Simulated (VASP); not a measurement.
# PtSe2 (g.a) in VASP: single point with PBE+D4

Aim: the single point of PtSe2 (g.a) with PBE+D4.

All numbers are computed with VASP 6.6.1; they aren't measurements. Logs are shortened: lines on timing, memory, paths and dates and some standing lists are left out, and cuts for length are marked.

### 1 The cell of the first run

The cell holds a slab with vacuum, 9 atoms: a = 6.411 Å, b = 6.411 Å, c = 20.820 Å, α = 90.00°, β = 90.00°, γ = 120.00°.

### 2 Single point, PBE+D4

File INCAR:

```
PREC = Accurate
ENCUT = 400
EDIFF = 1E-6
ISMEAR = 0
SIGMA = 0.04
LREAL = F
LASPH = T
NELM = 120
ALGO = Normal
ISIF = 2
LWAVE = F
LCHARG = T
LDIPOL = T
IDIPOL = 3
DIPOL = 0.5 0.5 0.419
GGA = PE
IVDW = 13
LELF = T
LVHAR = T
LVACPOTAV = T
NBANDS = 43
GGA_COMPAT = F
NELMDL = -8
```

File KPOINTS:

```
Automatic mesh
0
Gamma
  6 6 1
```

File POSCAR:

```
PtSe2
1.0
    5.5519237921      3.2054046959      0.0000000000
   -5.5519237921      3.2054046959      0.0000000000
    0.0000000000      0.0000000000     20.8200000000
Se Pt
6 3
Direct
    0.3333330000      0.3333330000      0.3551760436
    0.6698689317      1.0030343321      0.3551780334
    0.0001976729      0.6698941481      0.3551782024
    0.3361159525      1.0008744921      0.4823220364
    0.6649487432      0.6671252188      0.4823245112
    0.0023482849      0.3382877326      0.4823293165
    0.0011336811      0.0020956174      0.4196827322
    0.3344675134      0.6687518967      0.4181152240
    0.6678063722      0.3354290182      0.4187739868
```

Potentials or basis: VASP PAW PBE potentials, release 64 (Se, Pt).

Run with:

```bash
$ cat potpaw_PBE.64/Se/POTCAR potpaw_PBE.64/Pt/POTCAR > POTCAR
$ mpirun -np 1 vasp_std > vasp.out
```

OUTCAR:

```text
PREC = Accurate
   ENCUT = 400
   EDIFF = 1E-6
   ISMEAR = 0
   LREAL = F
   LASPH = T
   NELM = 120
   ISIF = 2
   GGA = PE
   IVDW = 13
   NELMDL = -8

 ion  position               nearest neighbor table
   1  0.333  0.333  0.355-   9 2.51   8 2.52   7 2.52
   2  0.670  0.003  0.355-   9 2.51   8 2.51   7 2.52
   3  0.000  0.670  0.355-   9 2.51   8 2.51   7 2.52
   4  0.336  0.001  0.482-   8 2.51   9 2.51   7 2.52
   5  0.665  0.667  0.482-   8 2.51   9 2.51   7 2.52
   6  0.002  0.338  0.482-   8 2.51   9 2.51   7 2.52
   7  0.001  0.002  0.420-   1 2.52   3 2.52   2 2.52   5 2.52   4 2.52   6 2.52
   8  0.334  0.669  0.418-   4 2.51   5 2.51   6 2.51   3 2.51   2 2.51   1 2.52
   9  0.668  0.335  0.419-   4 2.51   6 2.51   5 2.51   2 2.51   3 2.51   1 2.51

  LATTYP: Found a hexagonal cell.
 ALAT       =     6.4108093918
 C/A-ratio  =     3.2476398420

  Lattice vectors:

 A1 = (   5.5519237921,   3.2054046959,   0.0000000000)
 A2 = (  -5.5519237921,   3.2054046959,   0.0000000000)
 A3 = (   0.0000000000,   0.0000000000,  20.8200000000)

Analysis of symmetry for initial positions (statically):
=====================================================================
 Subroutine PRICEL returns:
 Original cell was already a primitive cell.

 Routine SETGRP: Setting up the symmetry group for a
 hexagonal supercell.

 Subroutine GETGRP returns: Found  1 space group operations
 (whereof  1 operations were pure point group operations)
 out of a pool of 24 trial point group operations.

The static configuration has the point symmetry C_1 .

Analysis of symmetry for dynamics (positions and initial velocities):
=====================================================================
 Subroutine PRICEL returns:
 Original cell was already a primitive cell.

 Routine SETGRP: Setting up the symmetry group for a
 hexagonal supercell.

 Subroutine GETGRP returns: Found  1 space group operations
 (whereof  1 operations were pure point group operations)
 out of a pool of 24 trial point group operations.

The dynamic configuration has the point symmetry C_1 .

 Subroutine INISYM returns: Found  1 space group operations
 (whereof  1 operations are pure point group operations),
 and found     1 'primitive' translations

----------------------------------------------------------------------------------------

                                     Primitive cell
[... 112 lines left out ...]
   NUPDOWN=      -1.0000    fix difference up-down
   EMIN   =  10.00;   EMAX   =-10.00  energy-range for DOS
   EFERMI =   0.00;   METHOD = LEGACY
   ISMEAR =     0;   SIGMA  =   0.04  broadening in eV -4-tet -1-fermi 0-gaus
   EFERMI_NEDOS =   21; number of points for ismear=-14 and -15
   IALGO  =     38    algorithm
   IMIX   =      4    mixing-type and parameters
     AMIX     =   0.40;   BMIX     =  1.00
     AMIX_MAG =   1.60;   BMIX_MAG =  1.00
  volume/ion in A,a.u.               =      82.34       555.64
  Fermi-wavevector in a.u.,A,eV,Ry     =   0.731101  1.381580  7.272423  0.534508
  Thomas-Fermi vector in A             =   1.823234
   LORBIT       =      0    0 simple, 1 ext, 2 COOP (PROOUT), +10 PAW based schemes
   GGA     = PE    functional components
   LHFCALC =     F    Hartree Fock is set to
   AEXX    =    0.0000 exact exchange contribution
   IVDW    =    13    specifies the selected vdW correction
   LEPSILON=     F    determine dielectric tensor
   LRPA    =     F    only Hartree local field effects (RPA)
 non-spin polarized calculation
 Gauss-broadening in eV      SIGMA  =   0.04
  energy-cutoff  :      400.00
  volume of cell :      741.03
 maximum number of plane-waves:     13531
 NGX is ok and might be reduce to    42
   NGX = 21   NGY = 21   NGZ = 67

 dipolmoment           0.000000      0.000000     -0.000011 electrons x Angstroem

 number of electron      66.0000003 magnetization

 dipolmoment           0.000000      0.000000      0.000056 electrons x Angstroem

 Free energy of the ion-electron system (eV)
  ---------------------------------------------------
  ext. energy  EPLUGINS =         0.00000000
  ---------------------------------------------------
  free energy    TOTEN  =       -42.84875979 eV

  energy without entropy =      -42.84875979  energy(sigma->0) =      -42.84875979

 E-fermi :  -2.7076     XC(G=0):  -3.2677

 val. band max:       -2.9133305490   @ k =   0.1667  -0.0000   0.0000
 cond. band min:      -1.4767185300   @ k =  -0.1667   0.5000   0.0000
 fundamental gap:      1.4366120190
 Fermi energy:        -2.7076339839

 k-point     1 :       0.0000    0.0000    0.0000
  band No.  band energies     occupation
      1     -16.9902      2.00000
      2     -15.3166      2.00000
      3     -15.3164      2.00000
      4     -15.3067      2.00000
      5     -15.3066      2.00000
      6     -15.2121      2.00000
[... 909 lines left out ...]
     42       2.0602      0.00000
     43       3.5664      0.00000

------------------------ aborting loop because EDIFF is reached ----------------------------------------

  DFT-D4 for vdW energy calculation

  Edisp (eV):   -3.05763

  FORCE on cell =-STRESS in cart. coord.  units (eV):
  Direction    XX          YY          ZZ          XY          YZ          ZX
  --------------------------------------------------------------------------------------
  -------------------------------------------------------------------------------------
  Total       0.17665     0.17833     0.08361     0.00040    -0.00160     0.00089
  in kB       0.38194     0.38556     0.18078     0.00088    -0.00347     0.00193
  external pressure =        0.32 kB  Pullay stress =        0.00 kB

 VOLUME and BASIS-vectors are now :
 -----------------------------------------------------------------------------
  energy-cutoff  :      400.00
  volume of cell :      741.03
      direct lattice vectors                 reciprocal lattice vectors
     5.551923792  3.205404696  0.000000000     0.090058873  0.155986544  0.000000000
    -5.551923792  3.205404696  0.000000000    -0.090058873  0.155986544  0.000000000
     0.000000000  0.000000000 20.820000000     0.000000000  0.000000000  0.048030740

 POSITION                                       TOTAL-FORCE (eV/Angst)
 -----------------------------------------------------------------------------------
      0.00000      2.13693      7.39477        -0.005168     -0.000353     -0.002047
      3.70221      2.15693      7.39481         0.003516     -0.003025     -0.002272
     -3.71810      2.14792      7.39481         0.001069      0.004481     -0.002296
      1.86124      1.08019     10.04194        -0.057434     -0.005088      0.039499
     -0.01208      4.26984     10.04200         0.024348      0.051690      0.039241
     -1.86511      1.09188     10.04210         0.033275     -0.046888      0.038504
     -0.00534      0.01035      8.73779         0.000441     -0.000248     -0.098820
     -1.85592      3.21572      8.70516        -0.000008     -0.000140      0.013920
      1.84533      3.21578      8.71887        -0.000039     -0.000430     -0.025729
 -----------------------------------------------------------------------------------
    total drift:                                0.000066     -0.000131     -0.000636

  FREE ENERGIE OF THE ION-ELECTRON SYSTEM (eV)
  ---------------------------------------------------
  free  energy   TOTEN  =       -45.9063901036 eV

  energy  without entropy=      -45.9063901036  energy(sigma->0) =      -45.90639010

 vacuum level on the upper side and lower side of the slab         2.734         2.733
```

OSZICAR:

```text
N       E                     dE             d eps       ncg     rms          rms(c)
DAV:   1     0.490956978495E+03    0.49096E+03   -0.19310E+04  1720   0.928E+02
DAV:   2     0.233463748651E+02   -0.46761E+03   -0.44305E+03  2645   0.196E+02
DAV:   3    -0.436052728559E+02   -0.66952E+02   -0.66007E+02  2127   0.827E+01
[... 19 lines left out ...]
DAV:  23    -0.428487422770E+02   -0.37635E-04   -0.57555E-06  1826   0.793E-03    0.148E-03
DAV:  24    -0.428487496386E+02   -0.73616E-05   -0.23493E-07  1374   0.194E-03    0.114E-03
DAV:  25    -0.428487565002E+02   -0.68616E-05   -0.30322E-07  1207   0.162E-03    0.230E-03
DAV:  26    -0.428487589062E+02   -0.24060E-05   -0.14902E-07  1202   0.130E-03    0.764E-04
DAV:  27    -0.428487597877E+02   -0.88146E-06   -0.14803E-07  1225   0.111E-03
   1 F= -.45906390E+02 E0= -.45906390E+02  d E =-.159270E-13
```

Wall time 15 min (1 thread of Intel Xeon Platinum 8375C at 2.90GHz (Ice Lake), shared host); peak memory 0.74 GiB.

Results:

```
Free energy                : -45.9064 eV
Largest force              : 0.099 eV/Å
Band gap on the k mesh     : 1.44 eV
Dispersion energy per atom : -0.340 eV
```

Forces in eV/Å, atoms in the order of the input:
```
Se  -0.005  0.000 -0.002
Se   0.004 -0.003 -0.002
Se   0.001  0.004 -0.002
Se  -0.057 -0.005  0.039
Se   0.024  0.052  0.039
Se   0.033 -0.047  0.039
Pt   0.000  0.000 -0.099
Pt   0.000  0.000  0.014
Pt   0.000  0.000 -0.026
```

Caveat: spin-orbit coupling is left out, which moves the levels of the heavy elements.
